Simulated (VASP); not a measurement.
Input of a VASP 6.6.1 run:

Contents of INCAR:

```
PREC = Accurate
ENCUT = 520
EDIFF = 1E-6
ISMEAR = 0
SIGMA = 0.05
LREAL = F
LASPH = T
NELM = 100
ALGO = Normal
ISIF = 2
LWAVE = F
LCHARG = F
GGA = PS
IVDW = 12
NBANDS = 11
```

File KPOINTS:

```
Automatic mesh
0
Gamma
  15 15 15
```

POSCAR

```
C
1.0
    1.2290461105      0.7095901028      3.2829684898
   -1.2290461105      0.7095901028      3.2829684898
    0.0000000000     -1.4191802055      3.2829684898
C
2
Direct
    0.1648540538      0.1648540538      0.1507614107
    0.8351459462      0.8351459462      0.8492385893
```

Potentials or basis: VASP PAW PBE potentials, release 64 (C).

Launch:

```sh
$ cat potpaw_PBE.64/C/POTCAR > POTCAR
$ mpirun -np 1 vasp_std > vasp.out
```

(1) What does it give for the largest force?

(2) Predict the dispersion energy per atom.

## Answers

(1) 2.903 eV/Å.

(2) -0.113 eV.

Caveat: the cell differs from its parent crystal (atoms displaced along several vibrational modes); the PAW data sets were made with another functional, which shifts forces and pressure a little.

Run time: the PBEsol+D3(BJ) single point behind this (2 atoms in its input) took 84 s (wall time) on one MPI rank of Intel Xeon 6975P-C (Granite Rapids). The host was shared with other jobs.
